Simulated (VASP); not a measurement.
Bi2BrClO2, 18 atoms in the cell. The typed cell holds 18 atoms: a = 5.583 Å, b = 7.849 Å, c = 8.827 Å, α = 90.00°, β = 108.43°, γ = 90.00°.  This cell differs from its parent crystal: dynamics (nvt langevin) at 200 K, volume x 1.0, from the last frame before.

| Item | Value |
| --- | --- |
| Program | VASP 6.6.1 |
| Task | single point |
| Functional | PBEsol |
| Potentials or basis | VASP PAW PBE potentials, release 64 (Bi_d, Br, Cl, O) |
| Cutoff | 520 eV |
| k mesh | 2 × 2 × 2, shifted |
| Occupations | fermi-dirac, width 0.02 eV |
| Spin | no spin polarisation |
| Dipole correction | no |
| Further INCAR settings | LREAL = Auto; ALGO = Normal; EDIFF = 1e-06; NBANDS = 99 |

Potentials or basis: VASP PAW PBE potentials, release 64 (Bi_d, Br, Cl, O).

Command:

```console
$ cat potpaw_PBE.64/Bi_d/POTCAR potpaw_PBE.64/Br/POTCAR potpaw_PBE.64/Cl/POTCAR potpaw_PBE.64/O/POTCAR > POTCAR
$ mpirun -np 1 vasp_std > vasp.out
```

Hardware: 1 thread of Oxide Virtual Turin-like Processor (shared host).

Task: How long does it take, and how much memory?

Result: Run time: 7.9 min on 1 thread of Oxide Virtual Turin-like Processor, with other jobs on the host, peak memory 0.49 GiB. Counts: scf iterations 16, k points 8.
